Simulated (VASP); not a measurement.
Wanted: the native input for a VASP 6.6.1 run.

```yaml
Task: single point
Functional: PBE
Potentials_or_basis: VASP PAW PBE potentials, release 64 (Li_sv, K_sv, Br)
Cutoff: 520 eV
k_mesh: 6 × 6 × 6
Occupations: fermi-dirac, width 0.02 eV
Spin: no spin polarisation
Dipole_correction: no
Further_INCAR_settings: ALGO = Normal; EDIFF = 1e-06; NBANDS = 21
```

The structure of KLiBr2 lies in POSCAR:

```
KLiBr2
1.0
    2.1327796734      1.2313609186      7.2482515713
   -2.1327796734      1.2313609186      7.2482515713
    0.0000000000     -2.4627218371      7.2482515713
Li K Br
1 1 2
Direct
    1.0000000000      0.0000000000      0.0000000000
    0.5000000000      0.5000000000      0.5000000000
    0.2646165304      0.2646165304      0.2646165304
    0.7353834696      0.7353834696      0.7353834696
```

The input as run:

INCAR

```
SYSTEM = KLiBr2
PREC     = Accurate       ! precision mode
ENCUT    = 520            ! plane-wave cutoff, eV
EDIFF    = 1E-6           ! SCF threshold, eV
ISMEAR   = -1             ! smearing method
SIGMA    = 0.02           ! smearing width, eV
LREAL    = .False.        ! projectors in reciprocal space
LASPH    = .True.         ! aspherical terms in the spheres
NELM     = 100            ! most SCF steps
ALGO     = Normal         ! electronic algorithm
ISIF     = 2              ! what is computed and relaxed
LWAVE    = .False.        ! write WAVECAR
LCHARG   = .True.         ! write CHGCAR
GGA      = PE             ! functional
LELF     = .True.         ! ELF
LVHAR    = .True.       
NBANDS   = 21             ! bands
```

KPOINTS

```
Automatic mesh
0
Gamma
  6 6 6
  0 0 0
```

Potentials or basis: VASP PAW PBE potentials, release 64 (Li_sv, K_sv, Br).

The run is started by

```console
$ cat potpaw_PBE.64/Li_sv/POTCAR potpaw_PBE.64/K_sv/POTCAR potpaw_PBE.64/Br/POTCAR > POTCAR
$ mpirun -np 1 vasp_std > vasp.out
```

It gave:

```json
{
  "Largest force": "0.013 eV/Å",
  "Band gap on the k mesh": "4.33 eV"
}
```

Run time: 110 s on 1 thread of Intel(R) Xeon(R) 6975P-C (Granite Rapids), on a shared host, peak memory 0.52 GiB.
